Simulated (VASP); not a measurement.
## H3C5I2N: single point with PBE

H3C5I2N:

```
CELL_PARAMETERS angstrom
-3.42755 0.00000 3.12126
3.42755 0.00000 3.12126
0.00000 8.56951 3.12126
ATOMIC_POSITIONS crystal
I 0.02609 0.02609 0.65822
I 0.68431 0.68431 0.34178
N 0.78650 0.78650 0.00000
C 0.73960 0.73960 0.86840
C 0.60800 0.60800 0.13160
C 0.52130 0.52130 0.85800
C 0.37930 0.37930 0.14200
C 0.34200 0.34200 0.00000
H 0.49391 0.49391 0.74753
H 0.24144 0.24144 0.25247
H 0.16931 0.16931 0.00000
```

```json
{"Program": "VASP 6.6.1", "Task": "single point", "Functional": "PBE", "Potentials or basis": "VASP PAW PBE potentials, release 64 (I, N, C, H)", "Cutoff": "520 eV", "k mesh": "6 × 6 × 6", "Occupations": "fermi-dirac, width 0.01 eV", "Spin": "no spin polarisation", "Dipole correction": "no", "k mesh for the DOS": "9 × 9 × 9", "Occupations for the DOS": "tetrahedron", "Further INCAR settings": "ALGO = Normal; EDIFF = 1e-06; NBANDS = 32"}
```

```yaml
Valence_electrons_inside_the_program's_atomic_spheres: I 4.30; N 3.91; C 2.52, 2.65 (each value once); H 0.70
```

Levels at points of the mesh, in eV from the valence-band top:
```tsv
k point	band 18	band 19	band 20	band 21	band 22	band 23	band 24	band 25
(0.00, 0.00, 0.00)	-0.92	-0.79	-0.78	-0.41	3.18	3.35	3.57	3.83
```

Wall time 17 min on 1 thread of AMD EPYC (Zen 3), with other jobs on the host, peak memory 0.7 GiB.

Caveat: spin-orbit coupling is left out, which moves the levels of the heavy elements.
